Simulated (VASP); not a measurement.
# MgPH6NO5 (Pmn2_1) in VASP: single point with PBE+D3(BJ)

Aim: the single point of MgPH6NO5 with PBE+D3(BJ).

Program: VASP 6.6.1. These are calculated values, not measurements. Logs are shortened: lines on timing, memory, paths and dates and some standing lists are left out, and cuts for length are marked.

### 1 The cell of the first run

Symmetry: Pmn2_1, No. 31, orthorhombic system. Conventional cell: a = 5.612 Å, b = 8.818 Å, c = 4.756 Å, α = 90.00°, β = 90.00°, γ = 90.00°. Within 2.8 Å of Mg (site symmetry m) lie 6 O at 2.03 to 2.20 Å and 4 H at 2.65 to 2.79 Å and 1 P at 2.79 Å. H (site symmetry m) has 1 N at 1.06 Å within 1.4 Å. H (site symmetry m) has 1 N at 1.05 Å within 1.4 Å. Within 1.4 Å of H (site symmetry 1) lie 1 N at 1.04 Å. Within 1.3 Å of H (site symmetry 1) lie 1 O at 0.99 Å. Within 2.0 Å of P (site symmetry m) lie 4 O at 1.53 to 1.57 Å. Within 1.4 Å of N (site symmetry m) lie 4 H at 1.04 to 1.06 Å. Within 2.1 Å of O (site symmetry m) lie 1 P at 1.53 Å and 1 Mg at 2.03 Å.

### 2 Single point, PBE+D3(BJ)

Input file INCAR:

```
  ALGO = Normal
  EDIFF = 1E-6
  ENCUT = 520
  GGA = PE
  ISIF = 2
  ISMEAR = 0
  IVDW = 12
  LASPH = True
  LCHARG = False
  LREAL = Auto
  LWAVE = False
  NBANDS = 68
  NELM = 60
  PREC = Accurate
  SIGMA = 0.02
```

Input file KPOINTS:

```
k-points
0
Gamma
  4 4 6
```

Input file POSCAR:

```
MgPH6NO5
1.0
    5.6124167004      0.0000000000      0.0000000000
    0.0000000000      8.8182878507      0.0000000000
    0.0000000000      0.0000000000      4.7562687552
Mg H P N O
2 12 2 2 10
Direct
    0.0000000000      0.9780889099      0.0179337535
    0.5000000000      0.0219110901      0.5179337535
    0.0000000000      0.4586074410      0.3301347995
    0.5000000000      0.5413925590      0.8301347995
    0.0000000000      0.4531780702      0.9662356655
    0.5000000000      0.5468219298      0.4662356655
    0.1523025301      0.5904062134      0.1400145941
    0.3476974699      0.4095937866      0.6400145941
    0.8476974699      0.5904062134      0.1400145941
    0.6523025301      0.4095937866      0.6400145941
    0.1388505612      0.8085618949      0.5888644724
    0.3611494388      0.1914381051      0.0888644724
    0.8611494388      0.8085618949      0.5888644724
    0.6388505612      0.1914381051      0.0888644724
    0.0000000000      0.1920745252      0.5865684823
    0.5000000000      0.8079254748      0.0865684823
    0.0000000000      0.5241978437      0.1445471813
    0.5000000000      0.4758021563      0.6445471813
    0.0000000000      0.1638936410      0.2694692546
    0.5000000000      0.8361063590      0.7694692546
    0.0000000000      0.3657788194      0.6439414806
    0.5000000000      0.6342211806      0.1439414806
    0.2203674296      0.1156318398      0.7326183847
    0.2796325704      0.8843681602      0.2326183847
    0.7796325704      0.1156318398      0.7326183847
    0.7203674296      0.8843681602      0.2326183847
    0.0000000000      0.7967693542      0.7136744805
    0.5000000000      0.2032306458      0.2136744805
```

Potentials or basis: VASP PAW PBE potentials, release 64 (Mg, H, P, N, O).

Launch:

```
$ cat potpaw_PBE.64/Mg/POTCAR potpaw_PBE.64/H/POTCAR potpaw_PBE.64/P/POTCAR potpaw_PBE.64/N/POTCAR potpaw_PBE.64/O/POTCAR > POTCAR
$ mpirun -np 1 vasp_std > vasp.out
```

OUTCAR:

```text
EDIFF = 1E-6
   ENCUT = 520
   GGA = PE
   ISIF = 2
   ISMEAR = 0
   IVDW = 12
   LASPH = True
   LREAL = Auto
   NELM = 60
   PREC = Accurate
 IVDW          = 12

 ion  position               nearest neighbor table
   1  0.000  0.978  0.018-  19 2.03  24 2.05  26 2.05  27 2.16  23 2.20  25 2.20  15 2.79  16 3.20
                            16 3.20  15 3.30
   2  0.500  0.022  0.518-  20 2.03  23 2.05  25 2.05  28 2.16  26 2.20  24 2.20  16 2.79  15 3.20
                            15 3.20  16 3.30
   3  0.000  0.459  0.330-  17 1.06
   4  0.500  0.541  0.830-  18 1.06
   5  0.000  0.453  0.966-  17 1.05
   6  0.500  0.547  0.466-  18 1.05
   7  0.152  0.590  0.140-  17 1.04
   8  0.348  0.410  0.640-  18 1.04
   9  0.848  0.590  0.140-  17 1.04
  10  0.652  0.410  0.640-  18 1.04
  11  0.139  0.809  0.589-  27 0.99
  12  0.361  0.191  0.089-  28 0.99
  13  0.861  0.809  0.589-  27 0.99
  14  0.639  0.191  0.089-  28 0.99
  15  0.000  0.192  0.587-  19 1.53  21 1.56  23 1.57  25 1.57   1 2.79   2 3.20   2 3.20   1 3.30

  16  0.500  0.808  0.087-  20 1.53  22 1.56  24 1.57  26 1.57   2 2.79   1 3.20   1 3.20   2 3.30

  17  0.000  0.524  0.145-   7 1.04   9 1.04   5 1.05   3 1.06
  18  0.500  0.476  0.645-   8 1.04  10 1.04   6 1.05   4 1.06
  19  0.000  0.164  0.269-  15 1.53   1 2.03
  20  0.500  0.836  0.769-  16 1.53   2 2.03
  21  0.000  0.366  0.644-  15 1.56
  22  0.500  0.634  0.144-  16 1.56
  23  0.220  0.116  0.733-  15 1.57   2 2.05   1 2.20
  24  0.280  0.884  0.233-  16 1.57   1 2.05   2 2.20
  25  0.780  0.116  0.733-  15 1.57   2 2.05   1 2.20
  26  0.720  0.884  0.233-  16 1.57   1 2.05   2 2.20
  27  0.000  0.797  0.714-  11 0.99  13 0.99   1 2.16
  28  0.500  0.203  0.214-  12 0.99  14 0.99   2 2.16

  LATTYP: Found a simple orthorhombic cell.
 ALAT       =     4.7562687552
 B/A-ratio  =     1.1800041144
 C/A-ratio  =     1.8540348127

  Lattice vectors:

 A1 = (   0.0000000000,   0.0000000000,   4.7562687552)
 A2 = (   5.6124167004,   0.0000000000,   0.0000000000)
 A3 = (   0.0000000000,   8.8182878507,   0.0000000000)

Analysis of symmetry for initial positions (statically):
=====================================================================
 Subroutine PRICEL returns:
 Original cell was already a primitive cell.

 Routine SETGRP: Setting up the symmetry group for a
 simple orthorhombic supercell.

 Subroutine GETGRP returns: Found  4 space group operations
 (whereof  2 operations were pure point group operations)
 out of a pool of  8 trial point group operations.

The static configuration has the point symmetry C_1h.
 The point group associated with its full space group is C_2v.

Analysis of symmetry for dynamics (positions and initial velocities):
=====================================================================
 Subroutine PRICEL returns:
 Original cell was already a primitive cell.

 Routine SETGRP: Setting up the symmetry group for a
 simple orthorhombic supercell.

 Subroutine GETGRP returns: Found  4 space group operations
 (whereof  2 operations were pure point group operations)
 out of a pool of  8 trial point group operations.

The dynamic configuration has the point symmetry C_1h.
 The point group associated with its full space group is C_2v.

 Subroutine INISYM returns: Found  4 space group operations
 (whereof  2 operations are pure point group operations),
 and found     1 'primitive' translations

----------------------------------------------------------------------------------------

                                     Primitive cell

  volume of cell :     235.3968

  direct lattice vectors                    reciprocal lattice vectors
     5.612416700  0.000000000  0.000000000     0.178176364  0.000000000  0.000000000
     0.000000000  8.818287851  0.000000000     0.000000000  0.113400698  0.000000000
     0.000000000  0.000000000  4.756268755     0.000000000  0.000000000  0.210248842

  length of vectors
     5.612416700  8.818287851  4.756268755     0.178176364  0.113400698  0.210248842

  position of ions in fractional coordinates (direct lattice)
     0.000000000  0.978088910  0.017933754
     0.500000000  0.021911090  0.517933754
     0.000000000  0.458607441  0.330134800
     0.500000000  0.541392559  0.830134800
     0.000000000  0.453178070  0.966235666
     0.500000000  0.546821930  0.466235666
[... 20 lines left out ...]
     0.000000000  0.796769354  0.713674481
     0.500000000  0.203230646  0.213674481

  ion indices of the primitive-cell ions
   primitive index   ion index
                 1           1
                 2           2
                 3           3
                 4           4
                 5           5
                 6           6
[... 20 lines left out ...]
                27          27
                28          28

----------------------------------------------------------------------------------------

 KPOINTS: k-points

Automatic generation of k-mesh.
 Grid dimensions read from file:
 generate k-points for:    4    4    6

 Generating k-lattice:

  Cartesian coordinates                     Fractional coordinates (reciprocal lattice)
     0.044544091  0.000000000  0.000000000     0.250000000  0.000000000  0.000000000
     0.000000000  0.028350175  0.000000000     0.000000000  0.250000000  0.000000000
     0.000000000  0.000000000  0.035041474     0.000000000  0.000000000  0.166666667

  Length of vectors
     0.044544091  0.028350175  0.035041474

  Shift w.r.t. Gamma in fractional coordinates (k-lattice)
     0.000000000  0.000000000  0.000000000

 Subroutine IBZKPT returns following result:
 ===========================================

 Found     36 irreducible k-points:

 Following reciprocal coordinates:
            Coordinates               Weight
  0.000000  0.000000  0.000000      1.000000
  0.250000  0.000000  0.000000      2.000000
  0.500000  0.000000  0.000000      1.000000
  0.000000  0.250000  0.000000      2.000000
  0.250000  0.250000  0.000000      4.000000
  0.500000  0.250000  0.000000      2.000000
[... 16 lines left out ...]
  0.250000  0.250000  0.333333      8.000000
  0.500000  0.250000  0.333333      4.000000
 [... further k-points ...]
   k-points           NKPTS =     36   k-points in BZ     NKDIM =     36   number of bands    NBANDS=     68
   number of dos      NEDOS =    301   number of ions     NIONS =     28
   total plane-waves  NPLWV = 105840
   dimension x,y,z NGX =    42 NGY =   70 NGZ =   36
   dimension x,y,z NGXF=    84 NGYF=  140 NGZF=   72
   ions per type =               2  12   2   2  10
   NGX,Y,Z   is equivalent  to a cutoff of  12.44, 13.20, 12.58 a.u.
   NGXF,Y,Z  is equivalent  to a cutoff of  24.88, 26.39, 25.17 a.u.
 SYSTEM =  unknown system
   PREC   = accura    normal or accurate (medium, high low for compatibility)
   ISTART =      0    job   : 0-new  1-cont  2-samecut
   ICHARG =      2    charge: 1-file 2-atom 10-const
   ISPIN  =      1    spin polarized calculation?
   LNONCOLLINEAR =      F non collinear calculations
   LSORBIT =      F    spin-orbit coupling
   LASPH  =      T    aspherical Exc in radial PAW
   ENCUT  =  520.0 eV  38.22 Ry    6.18 a.u.  10.44 16.40  8.84*2*pi/ulx,y,z
   NELM   =     60;   NELMIN=  2; NELMDL= -5     # of ELM steps
   EDIFF  = 0.1E-05   stopping-criterion for ELM
   LREAL  =      T    real-space projection
   EDIFFG = 0.1E-04   stopping-criterion for IOM
   NSW    =      0    number of steps for IOM
[... 5 lines left out ...]
   TEBEG  =    0.0;   TEEND  =   0.0 temperature during run
   PSTRESS=    0.0 pullay stress
   NELECT =      96.0000    total number of electrons
   NUPDOWN=      -1.0000    fix difference up-down
   EMIN   =  10.00;   EMAX   =-10.00  energy-range for DOS
   EFERMI =   0.00;   METHOD = LEGACY
   ISMEAR =     0;   SIGMA  =   0.02  broadening in eV -4-tet -1-fermi 0-gaus
   EFERMI_NEDOS =   21; number of points for ismear=-14 and -15
   IALGO  =     38    algorithm
   IMIX   =      4    mixing-type and parameters
     AMIX     =   0.40;   BMIX     =  1.00
     AMIX_MAG =   1.60;   BMIX_MAG =  1.00
  volume/ion in A,a.u.               =       8.41        56.73
  Fermi-wavevector in a.u.,A,eV,Ry     =   1.214036  2.294196 20.053416  1.473884
  Thomas-Fermi vector in A             =   2.349469
   LORBIT       =      0    0 simple, 1 ext, 2 COOP (PROOUT), +10 PAW based schemes
   GGA     = PE    functional components
   LHFCALC =     F    Hartree Fock is set to
   AEXX    =    0.0000 exact exchange contribution
   IVDW    =    12    specifies the selected vdW correction
   LEPSILON=     F    determine dielectric tensor
   LRPA    =     F    only Hartree local field effects (RPA)
 non-spin polarized calculation
 Gauss-broadening in eV      SIGMA  =   0.02
  energy-cutoff  :      520.00
  volume of cell :      235.40
 maximum number of plane-waves:      6361
 NGX is ok and might be reduce to    42
   NGX = 21   NGY = 33   NGZ = 17

 number of electron      95.9999991 magnetization

 Free energy of the ion-electron system (eV)
  ---------------------------------------------------
  ext. energy  EPLUGINS =         0.00000000
  ---------------------------------------------------
  free energy    TOTEN  =      -162.02372087 eV

  energy without entropy =     -162.02372087  energy(sigma->0) =     -162.02372087

 E-fermi :   0.5953     XC(G=0):  -9.2151

 val. band max:        0.5088638252   @ k =   0.0000   0.5000   0.5000
 cond. band min:       5.5933632387   @ k =   0.0000   0.0000   0.0000
 fundamental gap:      5.0844994134
 Fermi energy:         0.5952812962

 k-point     1 :       0.0000    0.0000    0.0000
  band No.  band energies     occupation
      1     -19.5131      2.00000
      2     -19.2928      2.00000
      3     -18.6143      2.00000
      4     -18.5569      2.00000
      5     -17.3548      2.00000
      6     -16.9130      2.00000
[... 52 lines left out ...]
     59      10.5570      0.00000
     60      10.6964      0.00000

 k-point     2 :       0.2500    0.0000    0.0000
  band No.  band energies     occupation
      1     -19.4476      2.00000
      2     -19.2771      2.00000
      3     -18.6624      2.00000
      4     -18.6058      2.00000
      5     -17.2874      2.00000
      6     -16.9616      2.00000
[... 1383 lines left out ...]
      4     -18.6681      2.00000
      5     -16.9882      2.00000
      6     -16.9796      2.00000
[... 52 lines left out ...]
     59      10.6211      0.00000
     60      10.6893      0.00000

 [... further k-points ...]

 [bands above 60 left out]

------------------------ aborting loop because EDIFF is reached ----------------------------------------

 Edisp (eV)   -2.89456

 E8    (eV) :    -0.8488

  FORCE on cell =-STRESS in cart. coord.  units (eV):
  Direction    XX          YY          ZZ          XY          YZ          ZX
  --------------------------------------------------------------------------------------
  -------------------------------------------------------------------------------------
  Total      -0.48769    -0.77382    -0.78602     0.00000     0.00000     0.00000
  in kB      -3.31935    -5.26683    -5.34989     0.00000     0.00000     0.00000
  external pressure =       -4.65 kB  Pullay stress =        0.00 kB

 VOLUME and BASIS-vectors are now :
 -----------------------------------------------------------------------------
  energy-cutoff  :      520.00
  volume of cell :      235.40
      direct lattice vectors                 reciprocal lattice vectors
     5.612416700  0.000000000  0.000000000     0.178176364  0.000000000  0.000000000
     0.000000000  8.818287851  0.000000000     0.000000000  0.113400698  0.000000000
     0.000000000  0.000000000  4.756268755     0.000000000  0.000000000  0.210248842

 POSITION                                       TOTAL-FORCE (eV/Angst)
 -----------------------------------------------------------------------------------
      0.00000      8.62507      0.08530        -0.000000     -0.002076      0.003550
      2.80621      0.19322      2.46343        -0.000000      0.002076      0.003550
      0.00000      4.04413      1.57021        -0.000000      0.004208     -0.001382
      2.80621      4.77416      3.94834        -0.000000     -0.004208     -0.001382
      0.00000      3.99625      4.59568        -0.000000      0.004160      0.000794
      2.80621      4.82203      2.21754        -0.000000     -0.004160      0.000794
[... 20 lines left out ...]
      0.00000      7.02614      3.39443        -0.000000      0.024738      0.073723
      2.80621      1.79215      1.01629        -0.000000     -0.024738      0.073723
 -----------------------------------------------------------------------------------
    total drift:                               -0.000000     -0.000000     -0.005773

  FREE ENERGIE OF THE ION-ELECTRON SYSTEM (eV)
  ---------------------------------------------------
  free  energy   TOTEN  =      -164.9182833011 eV

  energy  without entropy=     -164.9182833011  energy(sigma->0) =     -164.91828330
```

It took 29 min on 1 thread of Intel Xeon 8259CL, shared host; peak memory 0.55 GiB.

Results:

| Property | Result |
| --- | --- |
| Free energy | -164.9183 eV |
| Pressure | -0.5 GPa |
| Largest force | 0.100 eV/Å |
| Band gap on the k mesh | 5.08 eV (least direct gap 5.15 eV) |
| Dispersion energy per atom | -0.103 eV |

Forces on the atoms (eV/Å):
```
Mg   0.000 -0.002  0.004
Mg   0.000  0.002  0.004
H    0.000  0.004 -0.001
H    0.000 -0.004 -0.001
H    0.000  0.004  0.001
H    0.000 -0.004  0.001
H   -0.010 -0.009 -0.001
H    0.010  0.009 -0.001
H    0.010 -0.009 -0.001
H   -0.010  0.009 -0.001
H    0.095  0.000 -0.031
H   -0.095  0.000 -0.031
H   -0.095  0.000 -0.031
H    0.095  0.000 -0.031
P    0.000  0.007 -0.018
P    0.000 -0.007 -0.018
N    0.000  0.011  0.000
N    0.000 -0.011  0.000
O    0.000 -0.015  0.045
O    0.000  0.015  0.045
O    0.000 -0.057 -0.002
O    0.000  0.057 -0.002
O   -0.025 -0.002 -0.019
O    0.025  0.002 -0.019
O    0.025 -0.002 -0.019
O   -0.025  0.002 -0.019
O    0.000  0.025  0.074
O    0.000 -0.025  0.074
```

Stress tensor (GPa, compression positive):
```
-0.33  0.00  0.00
 0.00 -0.53  0.00
 0.00  0.00 -0.53
```

Levels at points of the mesh, in eV from the valence-band top:
| k point | band 45 | band 46 | band 47 | band 48 | band 49 | band 50 | band 51 | band 52 |
| --- | --- | --- | --- | --- | --- | --- | --- | --- |
| (0.00, 0.00, 0.00) | -0.35 | -0.24 | -0.10 | -0.07 | 5.08 | 7.23 | 7.89 | 8.41 |
| (0.50, 0.00, 0.00) | -0.57 | -0.57 | -0.15 | -0.15 | 6.94 | 6.94 | 8.11 | 8.11 |
| (0.00, 0.50, 0.00) | -0.38 | -0.19 | -0.13 | -0.05 | 5.86 | 6.01 | 8.33 | 8.62 |
| (0.50, 0.50, 0.00) | -0.58 | -0.58 | -0.13 | -0.13 | 7.30 | 7.30 | 7.51 | 7.51 |
| (0.00, 0.00, 0.50) | -0.31 | -0.31 | 0.00 | 0.00 | 7.15 | 7.15 | 8.33 | 8.33 |
| (0.50, 0.00, 0.50) | -0.22 | -0.22 | -0.06 | -0.06 | 7.74 | 7.74 | 8.17 | 8.17 |
| (0.00, 0.50, 0.50) | -0.30 | -0.30 | 0.00 | 0.00 | 7.46 | 7.46 | 7.83 | 7.83 |
| (0.50, 0.50, 0.50) | -0.24 | -0.24 | -0.06 | -0.06 | 7.56 | 7.56 | 8.41 | 8.41 |

A k mesh can miss the band edges.
